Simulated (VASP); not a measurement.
A run of VASP 6.6.1 is set up as follows.

Contents of INCAR:

```
SYSTEM = Mg
  PREC = Accurate
  ENCUT = 600
  EDIFF = 1E-6
  ISMEAR = -1
  SIGMA = 0.05
  LREAL = .False.
  LASPH = .True.
  NELM = 120
  ALGO = Normal
  ISIF = 2
  LWAVE = .False.
  LCHARG = .False.
  NBANDS = 10
  GGA_COMPAT = .False.
```

KPOINTS

```
regular mesh
0
Gamma
  6 6 6
  0 0 0
```

Contents of POSCAR:

```
Mg
1.0
    0.0000000000      3.4836850000      3.4836850000
    3.4836850000      0.0000000000      3.4836850000
    3.4836850000      3.4836850000      0.0000000000
Mg
3
Direct
    0.0000000000      0.0000000000      0.0000000000
    0.2500000000      0.2500000000      0.2500000000
    0.7500000000      0.7500000000      0.7500000000
```

Potentials or basis: VASP PAW LDA potentials, release 64 (Mg).

Run with:

```bash
$ cat potpaw_LDA.64/Mg/POTCAR > POTCAR
$ mpirun -np 1 vasp_std > vasp.out
```

(1) Estimate the pressure.

(2) Predict the band gap on the k mesh.

Results:

(1) -1.7 GPa.

(2) zero (bands 3 and 4 overlap by 3.29 eV).

Cost: the LDA single point behind this (3 atoms in its input) took 16 s of wall time on one MPI rank of Intel Xeon 8481C. The host was shared, so the time is rough.
